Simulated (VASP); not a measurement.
# InP in VASP: notebook

Runs on InP. Level: LDA. Tasks: single point.

All numbers are computed with VASP 6.6.1; they aren't measurements. Logs are shortened: lines on timing, memory, paths and dates and some standing lists are left out, and cuts for length are marked.

### Step 1. The cell of the first run

The cell holds a slab with vacuum, 2 atoms: a = 4.345 Å, b = 4.345 Å, c = 28.000 Å, α = 90.00°, β = 90.00°, γ = 120.00°.

### Step 2. Single point, LDA

Contents of INCAR:

```
SYSTEM = InP
ALGO = Normal
DIPOL = 0.5 0.5 0.500
EDIFF = 1E-6
ENCUT = 400
GGA = CA
GGA_COMPAT = .False.
IDIPOL = 3
ISIF = 2
ISMEAR = 0
LASPH = .True.
LCHARG = .True.
LDIPOL = .True.
LELF = .True.
LREAL = .False.
LVACPOTAV = .True.
LVHAR = .True.
LWAVE = .False.
NBANDS = 16
NELM = 120
NELMDL = -8
PREC = Accurate
SIGMA = 0.02
```

Contents of KPOINTS:

```
k-points
0
Gamma
  9 9 1
  0 0 0
```

Contents of POSCAR:

```
InP
1.0
    4.3450000000      0.0000000000      0.0000000000
   -2.1725000000      3.7628803794      0.0000000000
    0.0000000000      0.0000000000     28.0000000000
In P
1 1
Direct
    0.3333333333      0.6666666667      0.5076607143
    0.6666666667      0.3333333333      0.4923392857
```

Potentials or basis: VASP PAW LDA potentials, release 64 (In_d, P).

Started as:

```sh
cat potpaw_LDA.64/In_d/POTCAR potpaw_LDA.64/P/POTCAR > POTCAR
mpirun -np 1 vasp_std > vasp.out
```

OUTCAR:

```text
SYSTEM = InP
   EDIFF = 1E-6
   ENCUT = 400
   GGA = CA
   ISIF = 2
   ISMEAR = 0
   LASPH = .True.
   LREAL = .False.
   NELM = 120
   NELMDL = -8
   PREC = Accurate

 ion  position               nearest neighbor table
   1  0.333  0.667  0.508-   2 2.55   2 2.55   2 2.55
   2  0.667  0.333  0.492-   1 2.55   1 2.55   1 2.55

  LATTYP: Found a hexagonal cell.
 ALAT       =     4.3450000000
 C/A-ratio  =     6.4441887227

  Lattice vectors:

 A1 = (   4.3450000000,   0.0000000000,   0.0000000000)
 A2 = (  -2.1725000000,   3.7628803794,   0.0000000000)
 A3 = (   0.0000000000,   0.0000000000,  28.0000000000)

Analysis of symmetry for initial positions (statically):
=====================================================================
 Subroutine PRICEL returns:
 Original cell was already a primitive cell.

 Routine SETGRP: Setting up the symmetry group for a
 hexagonal supercell.

 Subroutine GETGRP returns: Found  6 space group operations
 (whereof  6 operations were pure point group operations)
 out of a pool of 24 trial point group operations.

The static configuration has the point symmetry C_3v.

Analysis of symmetry for dynamics (positions and initial velocities):
=====================================================================
 Subroutine PRICEL returns:
 Original cell was already a primitive cell.

 Routine SETGRP: Setting up the symmetry group for a
 hexagonal supercell.

 Subroutine GETGRP returns: Found  6 space group operations
 (whereof  6 operations were pure point group operations)
 out of a pool of 24 trial point group operations.

The dynamic configuration has the point symmetry C_3v.

 Subroutine INISYM returns: Found  6 space group operations
 (whereof  6 operations are pure point group operations),
 and found     1 'primitive' translations

----------------------------------------------------------------------------------------

                                     Primitive cell

  volume of cell :     457.7920

  direct lattice vectors                    reciprocal lattice vectors
     4.345000000  0.000000000  0.000000000     0.230149597  0.132876932  0.000000000
    -2.172500000  3.762880379  0.000000000     0.000000000  0.265753864  0.000000000
     0.000000000  0.000000000 28.000000000     0.000000000  0.000000000  0.035714286

  length of vectors
     4.345000000  4.345000000 28.000000000     0.265753864  0.265753864  0.035714286

  position of ions in fractional coordinates (direct lattice)
     0.333333333  0.666666667  0.507660714
     0.666666667  0.333333333  0.492339286

  ion indices of the primitive-cell ions
   primitive index   ion index
                 1           1
                 2           2

----------------------------------------------------------------------------------------

 KPOINTS: k-points

Automatic generation of k-mesh.
 Grid dimensions read from file:
 generate k-points for:    9    9    1

 Generating k-lattice:

  Cartesian coordinates                     Fractional coordinates (reciprocal lattice)
     0.025572177  0.014764104  0.000000000     0.111111111 -0.000000000  0.000000000
     0.000000000  0.029528207  0.000000000     0.000000000  0.111111111  0.000000000
     0.000000000  0.000000000  0.035714286     0.000000000  0.000000000  1.000000000

  Length of vectors
     0.029528207  0.029528207  0.035714286

  Shift w.r.t. Gamma in fractional coordinates (k-lattice)
     0.000000000  0.000000000  0.000000000

 Subroutine IBZKPT returns following result:
 ===========================================

 Found     12 irreducible k-points:

 Following reciprocal coordinates:
            Coordinates               Weight
  0.000000  0.000000  0.000000      1.000000
  0.111111  0.000000  0.000000      6.000000
  0.222222  0.000000  0.000000      6.000000
  0.333333  0.000000  0.000000      6.000000
  0.444444  0.000000  0.000000      6.000000
  0.111111  0.111111  0.000000      6.000000
  0.222222  0.111111  0.000000     12.000000
  0.333333  0.111111  0.000000     12.000000
  0.444444  0.111111  0.000000      6.000000
  0.222222  0.222222  0.000000      6.000000
  0.333333  0.222222  0.000000     12.000000
  0.333333  0.333333  0.000000      2.000000
   k-points           NKPTS =     12   k-points in BZ     NKDIM =     12   number of bands    NBANDS=     16
   number of dos      NEDOS =    301   number of ions     NIONS =      2
   total plane-waves  NPLWV = 150528
   dimension x,y,z NGX =    28 NGY =   28 NGZ =  192
   dimension x,y,z NGXF=    56 NGYF=   56 NGZF=  384
   ions per type =               1   1
   NGX,Y,Z   is equivalent  to a cutoff of  10.71, 10.71, 11.40 a.u.
   NGXF,Y,Z  is equivalent  to a cutoff of  21.43, 21.43, 22.80 a.u.
 SYSTEM =  InP
   PREC   = accura    normal or accurate (medium, high low for compatibility)
   ISTART =      0    job   : 0-new  1-cont  2-samecut
   ICHARG =      2    charge: 1-file 2-atom 10-const
   ISPIN  =      1    spin polarized calculation?
   LNONCOLLINEAR =      F non collinear calculations
   LSORBIT =      F    spin-orbit coupling
   LASPH  =      T    aspherical Exc in radial PAW
   ENCUT  =  400.0 eV  29.40 Ry    5.42 a.u.   7.09  7.09 45.66*2*pi/ulx,y,z
   NELM   =    120;   NELMIN=  2; NELMDL= -8     # of ELM steps
   EDIFF  = 0.1E-05   stopping-criterion for ELM
   LREAL  =      F    real-space projection
   EDIFFG = 0.1E-04   stopping-criterion for IOM
   NSW    =      0    number of steps for IOM
   IBRION =     -1    ionic relax: 0-MD 1-quasi-New 2-CG
   NFREE  =      0    steps in history (QN), initial steepest desc. (CG)
   ISIF   =      2    stress and relaxation
   ISYM   =      2    0-nonsym 1-usesym 2-fastsym
   POTIM  = 0.5000    time-step for ionic-motion
   TEBEG  =    0.0;   TEEND  =   0.0 temperature during run
   PSTRESS=    0.0 pullay stress
   NELECT =      18.0000    total number of electrons
   NUPDOWN=      -1.0000    fix difference up-down
   EMIN   =  10.00;   EMAX   =-10.00  energy-range for DOS
   EFERMI =   0.00;   METHOD = LEGACY
   ISMEAR =     0;   SIGMA  =   0.02  broadening in eV -4-tet -1-fermi 0-gaus
   EFERMI_NEDOS =   21; number of points for ismear=-14 and -15
   IALGO  =     38    algorithm
   IMIX   =      4    mixing-type and parameters
     AMIX     =   0.40;   BMIX     =  1.00
     AMIX_MAG =   1.60;   BMIX_MAG =  1.00
  volume/ion in A,a.u.               =     228.90      1544.67
  Fermi-wavevector in a.u.,A,eV,Ry     =   0.556685  1.051982  4.216422  0.309898
  Thomas-Fermi vector in A             =   1.590958
   LORBIT       =      0    0 simple, 1 ext, 2 COOP (PROOUT), +10 PAW based schemes
   GGA     = CA    functional components
   LHFCALC =     F    Hartree Fock is set to
   AEXX    =    0.0000 exact exchange contribution
   IVDW    =     0    specifies the selected vdW correction
   LEPSILON=     F    determine dielectric tensor
   LRPA    =     F    only Hartree local field effects (RPA)
 non-spin polarized calculation
 Gauss-broadening in eV      SIGMA  =   0.02
  energy-cutoff  :      400.00
  volume of cell :      457.79
 maximum number of plane-waves:      8385
   NGX = 15   NGY = 15   NGZ = 91

 dipolmoment           0.000000      0.000000      0.000002 electrons x Angstroem

 number of electron      17.9999994 magnetization

 dipolmoment           0.000000      0.000000     -0.066264 electrons x Angstroem

 Free energy of the ion-electron system (eV)
  ---------------------------------------------------
  ext. energy  EPLUGINS =         0.00000000
  ---------------------------------------------------
  free energy    TOTEN  =        -8.37732608 eV

  energy without entropy =       -8.37732608  energy(sigma->0) =       -8.37732608

 E-fermi :  -4.1156     XC(G=0):  -1.5706

 val. band max:       -4.2609055612   @ k =   0.3333   0.3333   0.0000
 cond. band min:      -3.9874772619   @ k =   0.0000   0.0000   0.0000
 fundamental gap:      0.2734282993
 Fermi energy:        -4.1156158612

 k-point     1 :       0.0000    0.0000    0.0000
  band No.  band energies     occupation
      1     -18.4428      2.00000
      2     -18.3203      2.00000
      3     -18.3203      2.00000
      4     -18.2502      2.00000
      5     -18.2502      2.00000
      6     -14.1974      2.00000
[... 8 lines left out ...]
     15       0.9591      0.00000
     16       1.2902      0.00000

 k-point     2 :       0.1111    0.0000    0.0000
  band No.  band energies     occupation
      1     -18.4381      2.00000
      2     -18.3238      2.00000
      3     -18.3156      2.00000
      4     -18.2521      2.00000
      5     -18.2485      2.00000
      6     -14.1040      2.00000
[... 8 lines left out ...]
     15       1.0375      0.00000
     16       1.3605      0.00000

 k-point     3 :       0.2222    0.0000    0.0000
  band No.  band energies     occupation
      1     -18.4286      2.00000
      2     -18.3307      2.00000
      3     -18.3053      2.00000
      4     -18.2569      2.00000
      5     -18.2423      2.00000
      6     -13.8377      2.00000
[... 8 lines left out ...]
     15       1.6004      0.00000
     16       1.6825      0.00000

 k-point     4 :       0.3333    0.0000    0.0000
  band No.  band energies     occupation
      1     -18.4234      2.00000
      2     -18.3339      2.00000
      3     -18.2970      2.00000
      4     -18.2619      2.00000
      5     -18.2317      2.00000
      6     -13.4571      2.00000
[... 8 lines left out ...]
     15       2.3216      0.00000
     16       2.7390      0.00000

 k-point     5 :       0.4444    0.0000    0.0000
  band No.  band energies     occupation
      1     -18.4235      2.00000
      2     -18.3330      2.00000
      3     -18.2934      2.00000
      4     -18.2648      2.00000
      5     -18.2228      2.00000
      6     -13.1291      2.00000
[... 8 lines left out ...]
     15       3.1178      0.00000
     16       3.3391      0.00000

 k-point     6 :       0.1111    0.1111    0.0000
  band No.  band energies     occupation
      1     -18.4306      2.00000
      2     -18.3295      2.00000
      3     -18.3080      2.00000
      4     -18.2553      2.00000
      5     -18.2447      2.00000
      6     -13.9237      2.00000
[... 8 lines left out ...]
     15       1.4475      0.00000
     16       1.5869      0.00000

 k-point     7 :       0.2222    0.1111    0.0000
  band No.  band energies     occupation
      1     -18.4216      2.00000
      2     -18.3355      2.00000
      3     -18.2997      2.00000
      4     -18.2596      2.00000
      5     -18.2368      2.00000
      6     -13.5951      2.00000
[... 8 lines left out ...]
     15       2.0195      0.00000
     16       2.4694      0.00000

 k-point     8 :       0.3333    0.1111    0.0000
  band No.  band energies     occupation
      1     -18.4175      2.00000
      2     -18.3365      2.00000
      3     -18.2954      2.00000
      4     -18.2629      2.00000
      5     -18.2279      2.00000
      6     -13.2203      2.00000
[... 8 lines left out ...]
     15       2.6354      0.00000
     16       2.8978      0.00000

 k-point     9 :       0.4444    0.1111    0.0000
  band No.  band energies     occupation
      1     -18.4171      2.00000
      2     -18.3356      2.00000
      3     -18.2944      2.00000
      4     -18.2640      2.00000
      5     -18.2240      2.00000
      6     -13.0335      2.00000
[... 8 lines left out ...]
     15       3.3698      0.00000
     16       3.5722      0.00000

 k-point    10 :       0.2222    0.2222    0.0000
  band No.  band energies     occupation
      1     -18.4111      2.00000
      2     -18.3407      2.00000
      3     -18.2969      2.00000
      4     -18.2613      2.00000
      5     -18.2316      2.00000
      6     -13.2573      2.00000
[... 8 lines left out ...]
     15       2.4568      0.00000
     16       2.7478      0.00000

 k-point    11 :       0.3333    0.2222    0.0000
  band No.  band energies     occupation
      1     -18.4037      2.00000
      2     -18.3429      2.00000
      3     -18.2967      2.00000
      4     -18.2616      2.00000
      5     -18.2294      2.00000
      6     -12.9783      2.00000
[... 8 lines left out ...]
     15       3.2345      0.00000
     16       3.3463      0.00000

 k-point    12 :       0.3333    0.3333    0.0000
  band No.  band energies     occupation
      1     -18.3948      2.00000
      2     -18.3476      2.00000
      3     -18.2978      2.00000
      4     -18.2603      2.00000
      5     -18.2318      2.00000
      6     -12.8712      2.00000
[... 8 lines left out ...]
     15       3.0739      0.00000
     16       3.5024      0.00000

------------------------ aborting loop because EDIFF is reached ----------------------------------------

  FORCE on cell =-STRESS in cart. coord.  units (eV):
  Direction    XX          YY          ZZ          XY          YZ          ZX
  --------------------------------------------------------------------------------------
  -------------------------------------------------------------------------------------
  Total       -3.2578108     -3.2578108     -0.0770647      0.0000000      0.0000000      0.0000000
  in kB      -11.4016634    -11.4016634     -0.2697104      0.0000000      0.0000000      0.0000000
  external PRESSURE =      -7.6910124 kB  Pullay stress =       0.0000000 kB

 VOLUME and BASIS-vectors are now :
 -----------------------------------------------------------------------------
  energy-cutoff  :      400.00
  volume of cell :      457.79
      direct lattice vectors                 reciprocal lattice vectors
     4.345000000  0.000000000  0.000000000     0.230149597  0.132876932  0.000000000
    -2.172500000  3.762880379  0.000000000     0.000000000  0.265753864  0.000000000
     0.000000000  0.000000000 28.000000000     0.000000000  0.000000000  0.035714286

 POSITION                                       TOTAL-FORCE (eV/Angst)
 -----------------------------------------------------------------------------------
     -0.00000      2.50859     14.21450         0.000000      0.000000     -0.140779
      2.17250      1.25429     13.78550        -0.000000     -0.000000      0.140779
 -----------------------------------------------------------------------------------
    total drift:                               -0.000000      0.000001     -0.000018

  FREE ENERGIE OF THE ION-ELECTRON SYSTEM (eV)
  ---------------------------------------------------
  free  energy   TOTEN  =        -8.3773260779 eV

  energy  without entropy=       -8.3773260779  energy(sigma->0) =       -8.37732608

 vacuum level on the upper side and lower side of the slab         0.755         1.489
```

Run time: 1.7 min. Hardware: 1 thread of Intel Xeon 8481C, shared host; peak memory 0.32 GiB.

What came out:

| Property | Result |
| --- | --- |
| Free energy | -8.3773 eV |
| Largest force | 0.141 eV/Å |
| Band gap on the k mesh | 0.27 eV (least direct gap 0.73 eV) |

Forces in eV/Å, atoms in the order of the input:
```
In   0.000  0.000 -0.141
P    0.000  0.000  0.141
```

Levels at points of the mesh, in eV from the valence-band top:
| k point | band 7 | band 8 | band 9 | band 10 | band 11 | band 12 |
| --- | --- | --- | --- | --- | --- | --- |
| (0.00, 0.00, 0.00) | -1.87 | -0.46 | -0.46 | 0.27 | 3.66 | 4.54 |

Caveat: semilocal functionals underestimate gaps, and a narrow one can read as zero; spin-orbit coupling is left out, which moves the levels of the heavy elements.

(Part 1 of 2 ends here.)
